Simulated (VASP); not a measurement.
A run of VASP 6.6.1:

The input INCAR:

```
SYSTEM = Ta16C7
PREC = Accurate
ENCUT = 520
EDIFF = 1E-6
ISMEAR = 1
SIGMA = 0.15
LREAL = .False.
LASPH = .True.
NELM = 120
ALGO = Normal
ISIF = 2
LWAVE = .False.
LCHARG = .True.
GGA = PE
LELF = .True.
LVHAR = .True.
NBANDS = 119
GGA_COMPAT = .False.
```

The input KPOINTS:

```
Automatic mesh
0
Gamma
  3 3 2
  0 0 0
```

Contents of POSCAR:

```
Ta16C7
1.0
    6.1687840200      0.0000011600      0.0000000000
   -3.0843920000      5.3423236700      0.0000000000
    0.0000000000      0.0000000000      9.8242920000
Ta C
16 7
Direct
    0.1660856743      0.3311743946      0.1291894622
    0.3322281115      0.1667912073      0.3723268812
    0.1667809103      0.3320474228      0.6266756933
    0.3323790614      0.1647286216      0.8723568070
    0.1654725643      0.8308507837      0.1283033933
    0.3332599681      0.6650275859      0.3729362889
    0.1647600648      0.8309239730      0.6281402263
    0.3325307969      0.6640400008      0.8722954285
    0.6662638848      0.3315933920      0.1282788622
    0.8356994933      0.1666956339      0.3724038333
    0.6671003609      0.3327236117      0.6278154192
    0.8332709306      0.1647360002      0.8723629143
    0.6664065902      0.8308824963      0.1282710245
    0.8335480315      0.6655667557      0.3739438934
    0.6679740205      0.8307920859      0.6282394701
    0.8326106072      0.6643367668      0.8714288012
   -0.0006252167     -0.0022162639      0.0003132032
    0.0001261438     -0.0012640567      0.5003377343
   -0.0006014531      0.4977994904      0.0003280644
    0.0000576337      0.4986906755      0.5002880615
    0.4993922977     -0.0021815562      0.0003250107
    0.4993545199      0.4977915201      0.0003270465
    0.5001441799      0.4987068520      0.5002856185
```

Potentials or basis: VASP PAW PBE potentials, release 64 (Ta_pv, C).

Command:

```bash
$ cat potpaw_PBE.64/Ta_pv/POTCAR potpaw_PBE.64/C/POTCAR > POTCAR
$ mpirun -np 1 vasp_std > vasp.out
```

Hardware: 1 thread of Intel Xeon 6975P-C (shared host).

How long does it take, and how much memory?

Wall time 13 min on 1 thread of Intel Xeon 6975P-C, on a shared host, peak memory 0.59 GiB. Counts: scf iterations 17, k points 10.
